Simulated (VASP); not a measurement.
# NaTi2N3 (P1) in VASP: relaxation of cell and atoms with PBEsol

Aim: the relaxation of cell and atoms of NaTi2N3 with PBEsol.

Everything below comes from runs of VASP 6.6.1. Logs are shortened: lines on timing, memory, paths and dates and some standing lists are left out, and cuts for length are marked.

## (1) The cell of the first run

The typed cell holds 6 atoms: a = 2.984 Å, b = 2.979 Å, c = 7.881 Å, α = 90.54°, β = 89.33°, γ = 120.17°.

## (2) Relaxation of cell and atoms, PBEsol

INCAR

```
PREC     = Accurate       # precision mode
ENCUT    = 600            # plane-wave cutoff, eV
EDIFF    = 1E-6           # SCF threshold, eV
ISMEAR   = -1             # smearing method
SIGMA    = 0.05           # smearing width, eV
LREAL    = False          # projectors in reciprocal space
LASPH    = True           # aspherical terms in the spheres
NELM     = 60             # most SCF steps
ALGO     = Normal         # electronic algorithm
ISIF     = 3              # what is computed and relaxed
LWAVE    = False          # write WAVECAR
LCHARG   = False          # write CHGCAR
GGA      = PS             # functional
IBRION   = 2              # ionic algorithm
NSW      = 100            # ionic steps
EDIFFG   = -0.01          # ionic threshold
```

KPOINTS

```
Automatic mesh
0
Gamma
  6 6 2
```

POSCAR

```
NaTi2N3
1.0
    2.9842664594     -0.0029808892      0.0174502794
   -1.4947147510      2.5768081457     -0.0138782035
    0.0464117454     -0.0158256079      7.8811959004
Na Ti N
1 2 3
Direct
    0.0378057219      0.0432403806     -0.0015800601
    0.3049595916      0.6075630906      0.6959957319
    0.6786144570      0.3033326265      0.3254705708
    0.2703270424      0.6349222787      0.2123548934
    0.6109906834      0.2934967332      0.7643233083
    0.0027130794      0.0203268367      0.5161935066
```

Potentials or basis: VASP PAW PBE potentials, release 64 (Na_pv, Ti_sv, N).

Run with:

```
$ cat potpaw_PBE.64/Na_pv/POTCAR potpaw_PBE.64/Ti_sv/POTCAR potpaw_PBE.64/N/POTCAR > POTCAR
$ mpirun -np 1 vasp_std > vasp.out
```

OUTCAR:

```text
PREC = Accurate
   ENCUT = 600
   EDIFF = 1E-6
   ISMEAR = -1
   LREAL = False
   LASPH = True
   NELM = 60
   ISIF = 3
   GGA = PS
   IBRION = 2
   NSW = 100
   EDIFFG = -0.01

 ion  position               nearest neighbor table
   1  0.038  0.043  0.998-   4 2.27   2 2.80
   2  0.305  0.608  0.696-   5 1.70   5 1.85   5 1.87   6 2.07   6 2.29   6 2.35   1 2.80
   3  0.679  0.303  0.325-   4 1.76   4 1.95   4 2.12   6 2.19   6 2.30
   4  0.270  0.635  0.212-   3 1.76   3 1.95   3 2.12   1 2.27
   5  0.611  0.293  0.764-   2 1.70   2 1.85   2 1.87
   6  0.003  0.020  0.516-   2 2.07   3 2.19   2 2.29   3 2.30   2 2.35

  LATTYP: Found a triclinic cell.
 ALAT       =     5.1506483009
 B/A-ratio  =     0.5773602090
 C/A-ratio  =     1.8196556446
 COS(alpha) =     0.0008861340
 COS(beta)  =     0.2723626223
 COS(gamma) =     0.8650004587

  Lattice vectors:

 A1 = (   0.0051630426,  -5.1506354022,   0.0103061276)
 A2 = (  -1.4895517084,  -2.5738272565,  -0.0035720759)
 A3 = (   4.4325694650,  -2.5639634270,  -7.8498674175)

Analysis of symmetry for initial positions (statically):
=====================================================================
 Subroutine PRICEL returns:
 Original cell was already a primitive cell.

 Routine SETGRP: Setting up the symmetry group for a
 triclinic supercell.

 Subroutine GETGRP returns: Found  1 space group operations
 (whereof  1 operations were pure point group operations)
 out of a pool of  2 trial point group operations.

The static configuration has the point symmetry C_1 .

Analysis of symmetry for dynamics (positions and initial velocities):
=====================================================================
 Subroutine PRICEL returns:
 Original cell was already a primitive cell.

 Routine SETGRP: Setting up the symmetry group for a
 triclinic supercell.

 Subroutine GETGRP returns: Found  1 space group operations
 (whereof  1 operations were pure point group operations)
 out of a pool of  2 trial point group operations.

The dynamic configuration has the point symmetry C_1 .

 Subroutine INISYM returns: Found  1 space group operations
 (whereof  1 operations are pure point group operations),
 and found     1 'primitive' translations

----------------------------------------------------------------------------------------

                                     Primitive cell

  volume of cell :      60.5680

  direct lattice vectors                    reciprocal lattice vectors
     2.984266459 -0.002980889  0.017450279     0.335294247  0.194483736 -0.001583994
    -1.494714751  2.576808146 -0.013878204     0.000383318  0.388303546  0.000777464
     0.046411745 -0.015825608  7.881195900    -0.000741722  0.000253154  0.126889173

  length of vectors
     2.984318967  2.978977175  7.881348446     0.387619226  0.388304514  0.126891593

  position of ions in fractional coordinates (direct lattice)
     0.037805722  0.043240381  0.998419940
     0.304959592  0.607563091  0.695995732
     0.678614457  0.303332627  0.325470571
     0.270327042  0.634922279  0.212354893
     0.610990683  0.293496733  0.764323308
     0.002713079  0.020326837  0.516193507

  ion indices of the primitive-cell ions
   primitive index   ion index
                 1           1
                 2           2
                 3           3
                 4           4
                 5           5
                 6           6

----------------------------------------------------------------------------------------

 KPOINTS: Automatic mesh

Automatic generation of k-mesh.
 Grid dimensions read from file:
 generate k-points for:    6    6    2

 Generating k-lattice:

  Cartesian coordinates                     Fractional coordinates (reciprocal lattice)
     0.055882375  0.032413956 -0.000263999     0.166666667 -0.000000000  0.000000000
     0.000063886  0.064717258  0.000129577     0.000000000  0.166666667  0.000000000
    -0.000370861  0.000126577  0.063444587     0.000000000  0.000000000  0.500000000

  Length of vectors
     0.064603204  0.064717419  0.063445797

  Shift w.r.t. Gamma in fractional coordinates (k-lattice)
     0.000000000  0.000000000  0.000000000

 Subroutine IBZKPT returns following result:
 ===========================================

 Found     40 irreducible k-points:

 Following reciprocal coordinates:
            Coordinates               Weight
  0.000000  0.000000  0.000000      1.000000
  0.166667  0.000000  0.000000      2.000000
  0.333333  0.000000  0.000000      2.000000
  0.500000  0.000000  0.000000      1.000000
  0.000000  0.166667 -0.000000      2.000000
  0.166667  0.166667  0.000000      2.000000
[... 16 lines left out ...]
  0.333333  0.000000  0.500000      2.000000
  0.500000  0.000000  0.500000      1.000000
 [... further k-points ...]
   k-points           NKPTS =     40   k-points in BZ     NKDIM =     40   number of bands    NBANDS=     27
   number of dos      NEDOS =    301   number of ions     NIONS =      6
   total plane-waves  NPLWV =  36864
   dimension x,y,z NGX =    24 NGY =   24 NGZ =   64
   dimension x,y,z NGXF=    48 NGYF=   48 NGZF=  128
   ions per type =               1   2   3
   NGX,Y,Z   is equivalent  to a cutoff of  13.37, 13.39, 13.50 a.u.
   NGXF,Y,Z  is equivalent  to a cutoff of  26.74, 26.79, 27.00 a.u.
 SYSTEM =  unknown system
   PREC   = accura    normal or accurate (medium, high low for compatibility)
   ISTART =      0    job   : 0-new  1-cont  2-samecut
   ICHARG =      2    charge: 1-file 2-atom 10-const
   ISPIN  =      1    spin polarized calculation?
   LNONCOLLINEAR =      F non collinear calculations
   LSORBIT =      F    spin-orbit coupling
   LASPH  =      T    aspherical Exc in radial PAW
   ENCUT  =  600.0 eV  44.10 Ry    6.64 a.u.   5.96  5.95 15.74*2*pi/ulx,y,z
   NELM   =     60;   NELMIN=  2; NELMDL= -5     # of ELM steps
   EDIFF  = 0.1E-05   stopping-criterion for ELM
   LREAL  =      F    real-space projection
   EDIFFG = -.1E-01   stopping-criterion for IOM
   NSW    =    100    number of steps for IOM
   IBRION =      2    ionic relax: 0-MD 1-quasi-New 2-CG
   NFREE  =      1    steps in history (QN), initial steepest desc. (CG)
   ISIF   =      3    stress and relaxation
   ISYM   =      2    0-nonsym 1-usesym 2-fastsym
   POTIM  = 0.5000    time-step for ionic-motion
   TEBEG  =    0.0;   TEEND  =   0.0 temperature during run
   PSTRESS=    0.0 pullay stress
   NELECT =      46.0000    total number of electrons
   NUPDOWN=      -1.0000    fix difference up-down
   EMIN   =  10.00;   EMAX   =-10.00  energy-range for DOS
   EFERMI =   0.00;   METHOD = LEGACY
   ISMEAR =    -1;   SIGMA  =   0.05  broadening in eV -4-tet -1-fermi 0-gaus
   EFERMI_NEDOS =   21; number of points for ismear=-14 and -15
   IALGO  =     38    algorithm
   IMIX   =      4    mixing-type and parameters
     AMIX     =   0.40;   BMIX     =  1.00
     AMIX_MAG =   1.60;   BMIX_MAG =  1.00
  volume/ion in A,a.u.               =      10.09        68.12
  Fermi-wavevector in a.u.,A,eV,Ry     =   1.493641  2.822573 30.354111  2.230964
  Thomas-Fermi vector in A             =   2.606016
   LORBIT       =      0    0 simple, 1 ext, 2 COOP (PROOUT), +10 PAW based schemes
   GGA     = PS    functional components
   LHFCALC =     F    Hartree Fock is set to
   AEXX    =    0.0000 exact exchange contribution
   IVDW    =     0    specifies the selected vdW correction
   LEPSILON=     F    determine dielectric tensor
   LRPA    =     F    only Hartree local field effects (RPA)
 conjugate gradient relaxation of ions
 non-spin polarized calculation
  energy-cutoff  :      600.00
  volume of cell :       60.57
 maximum number of plane-waves:      2041
   NGX = 11   NGY = 11   NGZ = 31

--------------------------------------- Ionic step        1  -------------------------------------------

 number of electron      46.0000003 magnetization

 Free energy of the ion-electron system (eV)
  ---------------------------------------------------
  ext. energy  EPLUGINS =         0.00000000
  ---------------------------------------------------
  free energy    TOTEN  =       -49.82221662 eV

  energy without entropy =      -49.82215884  energy(sigma->0) =      -49.82218773

------------------------ aborting loop because EDIFF is reached ----------------------------------------

  FORCE on cell =-STRESS in cart. coord.  units (eV):
  Direction    XX          YY          ZZ          XY          YZ          ZX
  --------------------------------------------------------------------------------------
  -------------------------------------------------------------------------------------
  Total       12.8611180     11.2010838      3.4116621     -0.8003881     -1.1137740     -1.4120908
  in kB      340.2090776    296.2969765     90.2470849    -21.1722892    -29.4621362    -37.3533704
  external PRESSURE =     242.2510464 kB  Pullay stress =       0.0000000 kB
[... 101 lines left out ...]
  FREE ENERGIE OF THE ION-ELECTRON SYSTEM (eV)
  ---------------------------------------------------
  free  energy   TOTEN  =       -51.7039460760 eV

  energy  without entropy=      -51.7039449800  energy(sigma->0) =      -51.70394553

[... ionic steps 4 to 24 ...]

--------------------------------------- Ionic step       25  -------------------------------------------

 number of electron      46.0000004 magnetization

------------------------ aborting loop because EDIFF is reached ----------------------------------------

  FORCE on cell =-STRESS in cart. coord.  units (eV):
  Direction    XX          YY          ZZ          XY          YZ          ZX
  --------------------------------------------------------------------------------------
  -------------------------------------------------------------------------------------
  Total        0.0176692      0.0117925      0.0327940     -0.0038178     -0.0029039      0.0140648
  in kB        0.4511985      0.3011329      0.8374246     -0.0974916     -0.0741538      0.3591575
  external PRESSURE =       0.5299187 kB  Pullay stress =       0.0000000 kB
[... 65 lines left out ...]
  energy  without entropy=      -52.1818903470  energy(sigma->0) =      -52.18189193

--------------------------------------- Ionic step       27  -------------------------------------------

 number of electron      46.0000004 magnetization

 Free energy of the ion-electron system (eV)
  ---------------------------------------------------
  ext. energy  EPLUGINS =         0.00000000
  ---------------------------------------------------
  free energy    TOTEN  =       -52.18191292 eV

  energy without entropy =      -52.18190981  energy(sigma->0) =      -52.18191137

 E-fermi :   7.2999     XC(G=0): -11.8836

 val. band max:        6.7794975185   @ k =   0.0000   0.0000   0.0000
 cond. band min:       7.8141390958   @ k =   0.5000   0.0000   0.0000
 fundamental gap:      1.0346415773
 Fermi energy:         7.2999366566

 k-point     1 :       0.0000    0.0000    0.0000
  band No.  band energies     occupation
      1     -49.8708      2.00000
      2     -49.8435      2.00000
      3     -26.3847      2.00000
      4     -26.1697      2.00000
      5     -26.0005      2.00000
      6     -25.9998      2.00000
[... 709 lines left out ...]
     26       9.6910      0.00000
     27       9.8781      0.00000

 [... further k-points ...]

------------------------ aborting loop because EDIFF is reached ----------------------------------------

  FORCE on cell =-STRESS in cart. coord.  units (eV):
  Direction    XX          YY          ZZ          XY          YZ          ZX
  --------------------------------------------------------------------------------------
  -------------------------------------------------------------------------------------
  Total        0.0035643      0.0032813     -0.0009192     -0.0030083     -0.0015414      0.0080027
  in kB        0.0909772      0.0837531     -0.0234621     -0.0767858     -0.0393444      0.2042650
  external PRESSURE =       0.0504227 kB  Pullay stress =       0.0000000 kB
[... 21 lines left out ...]
  FREE ENERGIE OF THE ION-ELECTRON SYSTEM (eV)
  ---------------------------------------------------
  free  energy   TOTEN  =       -52.1819129224 eV

  energy  without entropy=      -52.1819098122  energy(sigma->0) =      -52.18191137

 reached required accuracy - stopping structural energy minimisation
```

Wall time 32 min (1 thread of Oxide Virtual Turin-like, shared host); peak memory 0.22 GiB.

Results:

- Free energy: -52.1819 eV
- Relaxed volume: 10.46 Å³/atom
- Relaxed cell: a = 3.010 Å, b = 3.009 Å, c = 8.001 Å, α = 89.97°, β = 90.02°, γ = 120.00°
- Space group after relaxing (to 0.1 Å): P-3m1 (No. 164)
- Energy gained by relaxing: 393.3 meV/atom
- Ionic steps: 27
- Pressure after relaxing: 0.0 GPa
- Largest force after relaxing: 0.008 eV/Å
- Band gap on the k mesh: 1.03 eV (least direct gap 1.36 eV)

Forces on the atoms (eV/Å):
```
Na   0.002  0.003 -0.001
Ti   0.005  0.001 -0.003
Ti  -0.001 -0.004  0.007
N   -0.002 -0.003 -0.001
N   -0.005  0.002  0.001
N    0.002  0.002 -0.001
```

Step by step:
```tsv
step	energy change (eV)	largest force (eV/Å)	pressure (GPa)	volume (Å³)
1	0.0000	8.3956	24.23	60.57
2	0.6736	4.2784	-26.90	74.83
3	-1.8817	1.9302	-9.50	66.05
4	-1.8860	1.8455	-8.59	65.82
5	-2.2579	0.7261	1.09	62.16
6	-2.2581	0.6972	0.80	62.25
7	-2.3070	0.5576	1.87	62.34
8	-2.3073	0.4833	1.73	62.33
9	-2.3291	0.2360	-1.48	63.24
10	-2.3296	0.2171	-2.02	63.41
11	-2.3466	0.1660	-0.33	62.96
12	-2.3484	0.2105	0.63	62.73
13	-2.3542	0.1230	0.19	62.90
14	-2.3551	0.1434	-0.03	63.00
15	-2.3575	0.0755	-0.36	63.04
16	-2.3576	0.0824	-0.46	63.06
17	-2.3588	0.0646	0.25	62.77
18	-2.3588	0.0667	0.39	62.72
19	-2.3592	0.0907	-0.15	62.78
20	-2.3594	0.0540	0.00	62.76
21	-2.3595	0.0248	-0.04	62.77
22	-2.3595	0.0218	-0.04	62.77
23	-2.3596	0.0152	0.01	62.75
24	-2.3596	0.0199	0.06	62.73
25	-2.3597	0.0169	0.05	62.74
26	-2.3597	0.0149	0.02	62.76
27	-2.3597	0.0079	0.01	62.77
```

Final structure:
```yaml
crystal:
  lattice:
    - [3.00992, 0.00010, -0.00140]
    - [-1.50459, 2.60627, 0.00156]
    - [0.00059, -0.00015, 8.00147]
  atoms:
    - { symbol: Na, position: [0.98384, 0.98336, 0.00215] }
    - { symbol: Ti, position: [0.31686, 0.65007, 0.66594] }
    - { symbol: Ti, position: [0.65163, 0.31817, 0.33829] }
    - { symbol: N, position: [0.31797, 0.65109, 0.22083] }
    - { symbol: N, position: [0.65082, 0.31659, 0.78342] }
    - { symbol: N, position: [0.98429, 0.98361, 0.50213] }
```

Caveat: the PAW data sets were made with another functional, which shifts forces and pressure a little. A k mesh can miss the band edges.
